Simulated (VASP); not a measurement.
CdS: single point with B3LYP

The system is CdS.

```
CELL_PARAMETERS angstrom
4.26117 0.00000 0.00000
-2.13058 3.69028 0.00000
0.00000 0.00000 5.80417
ATOMIC_POSITIONS crystal
Cd 0.00000 0.00000 0.44269
S 0.66667 0.33333 0.43431
```

```json
{
 "Program": "VASP 6.6.1",
 "Task": "single point",
 "Functional": "B3LYP",
 "Potentials or basis": "VASP PAW PBE potentials, release 64 (Cd, S)",
 "Cutoff": "400 eV",
 "k mesh": "6 × 6 × 2",
 "Occupations": "gaussian, width 0.01 eV",
 "Spin": "no spin polarisation"
}
```

```json
{
  "Pressure": "0.2 GPa",
  "Largest force": "0.003 eV/Å",
  "Band gap on the k mesh": "2.68 eV"
}
```

Forces on the atoms (eV/Å):
```
Cd   0.000  0.000 -0.003
S    0.000  0.000  0.003
```

Stress tensor (GPa, compression positive):
```
 0.41  0.00  0.00
 0.00  0.41  0.00
 0.00  0.00 -0.19
```

Levels at points of the mesh, in eV from the valence-band top:
```
           k point  band 7  band 8  band 9  band 10  band 11  band 12
(0.00, 0.00, 0.00)   -1.26    0.00    0.00     2.68     6.80     8.31
(0.50, 0.00, 0.00)   -3.83   -1.37   -0.31     5.03     6.39     8.04
(0.00, 0.00, 0.50)   -1.48    0.00    0.00     3.01     6.25     8.48
(0.50, 0.00, 0.50)   -3.80   -1.36   -0.43     5.22     5.43     8.97
```

It took 5 min on 1 thread of Intel(R) Xeon(R) 6975P-C (Granite Rapids), with other jobs on the host, peak memory 0.19 GiB.

Caveat: the k points lie up to 0.54 Å⁻¹ apart; the PAW data sets were made with another functional, which shifts forces and pressure a little. A k mesh can miss the band edges.
